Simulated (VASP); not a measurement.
Wanted: the native input for a VASP 6.6.1 run.

| Item | Value |
| --- | --- |
| Task | single point |
| Functional | PBE |
| Potentials or basis | VASP PAW PBE potentials, release 64 (Zn, S) |
| Cutoff | 500 eV |
| k mesh | 8 × 8 × 8 |
| Occupations | gaussian, width 0.02 eV |
| Spin | no spin polarisation |
| Dipole correction | no |
| Further INCAR settings | ALGO = Normal; EDIFF = 1e-06; NBANDS = 16 |

The structure of ZnS lies in POSCAR:

```
ZnS
1.0
    0.0000000000      2.7211787028      2.7211787028
    2.7211787028      0.0000000000      2.7211787028
    2.7211787028      2.7211787028      0.0000000000
Zn S
1 1
Direct
    0.0000000000      0.0000000000      0.0000000000
    0.2500000000      0.2500000000      0.2500000000
```

One way to write it, as run:

INCAR

```
SYSTEM = ZnS
  ALGO = Normal
  EDIFF = 1E-6
  ENCUT = 500
  GGA = PE
  GGA_COMPAT = .False.
  ISIF = 2
  ISMEAR = 0
  LASPH = .True.
  LCHARG = .True.
  LELF = .True.
  LREAL = .False.
  LVHAR = .True.
  LWAVE = .False.
  NBANDS = 16
  NELM = 120
  PREC = Accurate
  SIGMA = 0.02
```

KPOINTS

```
k-points
0
Gamma
  8 8 8
  0 0 0
```

Potentials or basis: VASP PAW PBE potentials, release 64 (Zn, S).

The run is started by

```console
$ cat potpaw_PBE.64/Zn/POTCAR potpaw_PBE.64/S/POTCAR > POTCAR
$ mpirun -np 1 vasp_std > vasp.out
```

Results of the run:

```yaml
Pressure: 0.2 GPa
Band_gap_on_the_k_mesh: 2.02 eV
```

Run time: 25 s on 1 thread of Intel Xeon 8259CL (shared host), peak memory 0.16 GiB.
